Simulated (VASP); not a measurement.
Input of a VASP 6.6.1 run:

The input POSCAR:

```
AlN
1.0
    3.2923467877      0.0000000000      0.0000000000
   -1.6461733939      2.8512559562      0.0000000000
    0.0000000000      0.0000000000      4.1369586102
Al N
2 2
Direct
    0.3333333333      0.6666666667      0.2500000000
    0.6666666667      0.3333333333      0.7500000000
    0.6666666667      0.3333333333      0.2500000000
    0.3333333333      0.6666666667      0.7500000000
```

The input INCAR.step1:

```
  ALGO = Normal
  EDIFF = 1E-8
  ENCUT = 500
  ISMEAR = 0
  LASPH = True
  LCHARG = False
  LREAL = False
  LWAVE = True
  NELM = 80
  PREC = Accurate
  SIGMA = 0.01
```

Contents of INCAR.step2:

```
  ALGO = Exact
  EDIFF = 1E-8
  ENCUT = 500
  ISMEAR = 0
  ISTART = 1
  LASPH = True
  LCHARG = False
  LOPTICS = True
  LREAL = False
  LWAVE = True
  NBANDS = 59
  NELM = 1
  PREC = Accurate
  SIGMA = 0.01
```

The input INCAR.step3:

```
  ALGO = EVGW0
  EDIFF = 1E-8
  ENCUT = 500
  ENCUTGW = 60.0
  ISMEAR = 0
  ISTART = 1
  LASPH = True
  LCHARG = False
  LREAL = False
  LWAVE = False
  NBANDS = 59
  NBANDSGW = 16
  NELMGW = 1
  NOMEGA = 48
  PREC = Accurate
  PRECFOCK = Fast
  SIGMA = 0.01
```

KPOINTS

```
k-points
0
Gamma
  6 6 4
```

Potentials or basis: VASP PAW LDA potentials, release 64 (Al_GW, N_GW).

Run with:

```bash
$ cat potpaw_LDA.64/Al_GW/POTCAR potpaw_LDA.64/N_GW/POTCAR > POTCAR
$ cp INCAR.step1 INCAR
$ mpirun -np 1 vasp_std > vasp.out
$ cp INCAR.step2 INCAR
$ mpirun -np 1 vasp_std > vasp.out
$ cp INCAR.step3 INCAR
$ mpirun -np 1 vasp_std > vasp.out
```

**Question.** Predict the quasiparticle gap.

**Answer.** 4.49 eV.

**Question.** What does it give for the least direct quasiparticle gap?

**Answer.** 4.49 eV.

**Question.** Estimate the least direct gap of the starting levels on the mesh.

**Answer.** 3.48 eV.

**Question.** Estimate the band gap of the starting levels on the mesh.

**Answer.** 3.48 eV.

Caveat: the k points lie up to 0.38 Å⁻¹ apart; bands, screening cutoff and mesh are small and nothing is extrapolated, so the quasiparticle values aren't converged.

Timing: the VASP run behind this (4 atoms in its input) took 3 min (wall time) on one MPI rank of Intel Xeon 6975P-C (Granite Rapids). The host was shared, so the time is rough.
